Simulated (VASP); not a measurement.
# KTaO3 (Pm-3m) in VASP: single point with PBE

Aim: the single point of KTaO3 with PBE.

Program: VASP 6.6.1. These are calculated values, not measurements. Logs are shortened: lines on timing, memory, paths and dates and some standing lists are left out, and cuts for length are marked.

### 1 The cell of the first run

It takes space group Pm-3m (No. 221, cubic). The conventional cell has a = 3.988 Å, b = 3.988 Å, c = 3.988 Å, α = 90.00°, β = 90.00°, γ = 90.00°. K (site symmetry m-3m) has 12 O at 2.82 Å and 8 Ta at 3.45 Å within 3.7 Å. Ta (site symmetry m-3m) has 6 O at 1.99 Å within 2.6 Å. O (site symmetry 4/mmm) has 2 Ta at 1.99 Å within 2.6 Å.

### 2 Single point, PBE

INCAR

```
ALGO     = Normal         # electronic algorithm
EDIFF    = 1E-6           # SCF threshold, eV
ENCUT    = 600            # plane-wave cutoff, eV
GGA      = PE             # functional
GGA_COMPAT= False        
ISIF     = 2              # what is computed and relaxed
ISMEAR   = 0              # smearing method
LASPH    = True           # aspherical terms in the spheres
LCHARG   = False          # write CHGCAR
LREAL    = False          # projectors in reciprocal space
LWAVE    = False          # write WAVECAR
NBANDS   = 27             # bands
NELM     = 120            # most SCF steps
PREC     = Accurate       # precision mode
SIGMA    = 0.1            # smearing width, eV
```

KPOINTS

```
k-points
0
Gamma
  4 4 4
```

POSCAR

```
KTaO3
1.0
    3.9883000000      0.0000000000      0.0000000000
    0.0000000000      3.9883000000      0.0000000000
    0.0000000000      0.0000000000      3.9883000000
K Ta O
1 1 3
Direct
    0.5000000000      0.5000000000      0.5000000000
    0.0000000000      0.0000000000      0.0000000000
    0.5000000000      0.0000000000      0.0000000000
    0.0000000000      0.5000000000      0.0000000000
    0.0000000000      0.0000000000      0.5000000000
```

Potentials or basis: VASP PAW PBE potentials, release 64 (K_sv, Ta_pv, O).

The run is started by

```
cat potpaw_PBE.64/K_sv/POTCAR potpaw_PBE.64/Ta_pv/POTCAR potpaw_PBE.64/O/POTCAR > POTCAR
mpirun -np 1 vasp_std > vasp.out
```

OUTCAR:

```text
EDIFF = 1E-6
   ENCUT = 600
   GGA = PE
   ISIF = 2
   ISMEAR = 0
   LASPH = True
   LREAL = False
   NELM = 120
   PREC = Accurate

 ion  position               nearest neighbor table
   1  0.500  0.500  0.500-   3 2.82   4 2.82   5 2.82   3 2.82   4 2.82   3 2.82   5 2.82   3 2.82
                             4 2.82   5 2.82   4 2.82   5 2.82   2 3.45   2 3.45   2 3.45   2 3.45
   2  0.000  0.000  0.000-   3 1.99   4 1.99   5 1.99   5 1.99   4 1.99   3 1.99   1 3.45   1 3.45
                             1 3.45   1 3.45   1 3.45   1 3.45   1 3.45   1 3.45
   3  0.500  0.000  0.000-   2 1.99   2 1.99   1 2.82   1 2.82   1 2.82   1 2.82
   4  0.000  0.500  0.000-   2 1.99   2 1.99   1 2.82   1 2.82   1 2.82   1 2.82
   5  0.000  0.000  0.500-   2 1.99   2 1.99   1 2.82   1 2.82   1 2.82   1 2.82

  LATTYP: Found a simple cubic cell.
 ALAT       =     3.9883000000

  Lattice vectors:

 A1 = (   3.9883000000,   0.0000000000,   0.0000000000)
 A2 = (   0.0000000000,   3.9883000000,   0.0000000000)
 A3 = (   0.0000000000,   0.0000000000,   3.9883000000)

Analysis of symmetry for initial positions (statically):
=====================================================================
 Subroutine PRICEL returns:
 Original cell was already a primitive cell.

 Routine SETGRP: Setting up the symmetry group for a
 simple cubic supercell.

 Subroutine GETGRP returns: Found 48 space group operations
 (whereof 48 operations were pure point group operations)
 out of a pool of 48 trial point group operations.

The static configuration has the point symmetry O_h .

Analysis of symmetry for dynamics (positions and initial velocities):
=====================================================================
 Subroutine PRICEL returns:
 Original cell was already a primitive cell.

 Routine SETGRP: Setting up the symmetry group for a
 simple cubic supercell.

 Subroutine GETGRP returns: Found 48 space group operations
 (whereof 48 operations were pure point group operations)
 out of a pool of 48 trial point group operations.

The dynamic configuration has the point symmetry O_h .

 Subroutine INISYM returns: Found 48 space group operations
 (whereof 48 operations are pure point group operations),
 and found     1 'primitive' translations

----------------------------------------------------------------------------------------

                                     Primitive cell

  volume of cell :      63.4400
[... 80 lines left out ...]
   EDIFF  = 0.1E-05   stopping-criterion for ELM
   LREAL  =      F    real-space projection
   EDIFFG = 0.1E-04   stopping-criterion for IOM
   NSW    =      0    number of steps for IOM
   IBRION =     -1    ionic relax: 0-MD 1-quasi-New 2-CG
   NFREE  =      0    steps in history (QN), initial steepest desc. (CG)
   ISIF   =      2    stress and relaxation
   ISYM   =      2    0-nonsym 1-usesym 2-fastsym
   POTIM  = 0.5000    time-step for ionic-motion
   TEBEG  =    0.0;   TEEND  =   0.0 temperature during run
   PSTRESS=    0.0 pullay stress
   NELECT =      38.0000    total number of electrons
   NUPDOWN=      -1.0000    fix difference up-down
   EMIN   =  10.00;   EMAX   =-10.00  energy-range for DOS
   EFERMI =   0.00;   METHOD = LEGACY
   ISMEAR =     0;   SIGMA  =   0.10  broadening in eV -4-tet -1-fermi 0-gaus
   EFERMI_NEDOS =   21; number of points for ismear=-14 and -15
   IALGO  =     38    algorithm
   IMIX   =      4    mixing-type and parameters
     AMIX     =   0.40;   BMIX     =  1.00
     AMIX_MAG =   1.60;   BMIX_MAG =  1.00
  volume/ion in A,a.u.               =      12.69        85.62
  Fermi-wavevector in a.u.,A,eV,Ry     =   1.380008  2.607837 25.911228  1.904422
  Thomas-Fermi vector in A             =   2.504925
   LORBIT       =      0    0 simple, 1 ext, 2 COOP (PROOUT), +10 PAW based schemes
   GGA     = PE    functional components
   LHFCALC =     F    Hartree Fock is set to
   AEXX    =    0.0000 exact exchange contribution
   IVDW    =     0    specifies the selected vdW correction
   LEPSILON=     F    determine dielectric tensor
   LRPA    =     F    only Hartree local field effects (RPA)
 non-spin polarized calculation
 Gauss-broadening in eV      SIGMA  =   0.10
  energy-cutoff  :      600.00
  volume of cell :       63.44
 maximum number of plane-waves:      2176
 NGX is ok and might be reduce to    32

 number of electron      37.9999990 magnetization

 Free energy of the ion-electron system (eV)
  ---------------------------------------------------
  ext. energy  EPLUGINS =         0.00000000
  ---------------------------------------------------
  free energy    TOTEN  =       -41.01263181 eV

  energy without entropy =      -41.01263181  energy(sigma->0) =      -41.01263181

 E-fermi :   2.3657     XC(G=0): -10.8737

 val. band max:        1.8069679039   @ k =   0.5000   0.5000   0.5000
 cond. band min:       3.9662320136   @ k =   0.0000   0.0000   0.0000
 fundamental gap:      2.1592641096
 Fermi energy:         2.3656512616

 k-point     1 :       0.0000    0.0000    0.0000
  band No.  band energies     occupation
      1     -32.3425      2.00000
      2     -32.3425      2.00000
      3     -32.3425      2.00000
      4     -25.5180      2.00000
      5     -15.7463      2.00000
      6     -15.0393      2.00000
[... 289 lines left out ...]
     26      12.6647      0.00000
     27      13.9922      0.00000

------------------------ aborting loop because EDIFF is reached ----------------------------------------

  FORCE on cell =-STRESS in cart. coord.  units (eV):
  Direction    XX          YY          ZZ          XY          YZ          ZX
  --------------------------------------------------------------------------------------
  -------------------------------------------------------------------------------------
  Total        2.3535443      2.3535443      2.3535443      0.0000000     -0.0000000     -0.0000000
  in kB       59.4387276     59.4387276     59.4387276      0.0000000     -0.0000000     -0.0000000
  external PRESSURE =      59.4387276 kB  Pullay stress =       0.0000000 kB

 VOLUME and BASIS-vectors are now :
 -----------------------------------------------------------------------------
  energy-cutoff  :      600.00
  volume of cell :       63.44
      direct lattice vectors                 reciprocal lattice vectors
     3.988300000  0.000000000  0.000000000     0.250733395  0.000000000  0.000000000
     0.000000000  3.988300000  0.000000000     0.000000000  0.250733395  0.000000000
     0.000000000  0.000000000  3.988300000     0.000000000  0.000000000  0.250733395

 POSITION                                       TOTAL-FORCE (eV/Angst)
 -----------------------------------------------------------------------------------
      1.99415      1.99415      1.99415         0.000000      0.000000      0.000000
      0.00000      0.00000      0.00000         0.000000      0.000000      0.000000
      1.99415      0.00000      0.00000         0.000000      0.000000      0.000000
      0.00000      1.99415      0.00000         0.000000      0.000000      0.000000
      0.00000      0.00000      1.99415         0.000000      0.000000      0.000000
 -----------------------------------------------------------------------------------
    total drift:                                0.000000      0.000000     -0.000000

  FREE ENERGIE OF THE ION-ELECTRON SYSTEM (eV)
  ---------------------------------------------------
  free  energy   TOTEN  =       -41.0126318147 eV

  energy  without entropy=      -41.0126318147  energy(sigma->0) =      -41.01263181
```

OSZICAR:

```text
N       E                     dE             d eps       ncg     rms          rms(c)
DAV:   1     0.353939796305E+03    0.35394E+03   -0.22333E+04   540   0.156E+03
DAV:   2    -0.287820996135E+02   -0.38272E+03   -0.37211E+03   650   0.430E+02
DAV:   3    -0.488454973906E+02   -0.20063E+02   -0.19982E+02   720   0.958E+01
DAV:   4    -0.495893109060E+02   -0.74381E+00   -0.74274E+00   901   0.114E+01
DAV:   5    -0.495929853627E+02   -0.36745E-02   -0.36741E-02   700   0.847E-01    0.340E+01
DAV:   6    -0.412227126418E+02    0.83703E+01   -0.34311E+01   668   0.397E+01    0.129E+01
DAV:   7    -0.410802361114E+02    0.14248E+00   -0.17912E+00   708   0.845E+00    0.928E+00
DAV:   8    -0.410373067116E+02    0.42929E-01   -0.43469E-01   622   0.551E+00    0.337E+00
DAV:   9    -0.410146013281E+02    0.22705E-01   -0.40303E-02   654   0.159E+00    0.600E-01
DAV:  10    -0.410126389826E+02    0.19623E-02   -0.15970E-02   733   0.810E-01    0.936E-02
DAV:  11    -0.410125990748E+02    0.39908E-04   -0.10357E-03   697   0.207E-01    0.334E-02
DAV:  12    -0.410126272557E+02   -0.28181E-04   -0.48684E-05   695   0.601E-02    0.100E-02
DAV:  13    -0.410126317508E+02   -0.44951E-05   -0.68823E-06   667   0.209E-02    0.381E-03
DAV:  14    -0.410126318147E+02   -0.63937E-07   -0.91340E-07   490   0.654E-03
   1 F= -.41012632E+02 E0= -.41012632E+02  d E =-.894091E-16
```

It took 13 s on 1 thread of Intel Xeon 8481C, shared host; peak memory 0.18 GiB.

Results:

```yaml
Free_energy: -41.0126 eV
Pressure: 5.9 GPa
Band_gap_on_the_k_mesh: 2.16 eV (least direct gap 2.78 eV)
```

Caveat: the cell stands under pressure; spin-orbit coupling is left out, which moves the levels of the heavy elements. Expect the measured gap to be larger: semilocal functionals such as PBE lack the derivative discontinuity.
